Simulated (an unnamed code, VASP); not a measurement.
KI: VASP beside the unnamed code

```
CELL_PARAMETERS angstrom
4.63449 0.00000 0.00000
0.00000 4.63449 0.00000
0.00000 0.00000 3.94790
ATOMIC_POSITIONS crystal
K 0.00000 0.00000 0.00000
I 0.50000 0.50000 0.50000
```

Change from the starting cell: strain +0.080 along x and y, -0.080 along z, atoms carried along.

Alike in both runs: task single point; functional PBEsol; k mesh 6 × 6 × 6; occupations gaussian, width 0.05 eV; no spin polarisation.

|  | VASP | unnamed code |
| --- | --- | --- |
| version | VASP 6.6.1 | unnamed code |
| potentials or method | VASP PAW PBE potentials, release 64 (K_sv, I) | scalar-relativistic, plane waves, PAW |
| plane-wave cutoff (eV) | 520 | 420 |
| valence electrons in the cell | 16 | 26 |

```tsv
	VASP	unnamed code	unnamed code less VASP
gap on the k mesh at the Fermi level (eV)	2.14	2.14	+0.003
least direct gap on the mesh (eV)	2.33	2.34	+0.002
pressure (GPa)	-1.0	-1.1	-0.03
traceless stress, the component that is largest in VASP (GPa)	3.10	3.10	+0.002
```

VASP's potentials were made for PBE, not for PBEsol. VASP's potentials hold 16 valence electrons a cell and the unnamed code's 26, so a difference there can come from the potentials and not from the codes.

Spin-orbit coupling is off throughout.
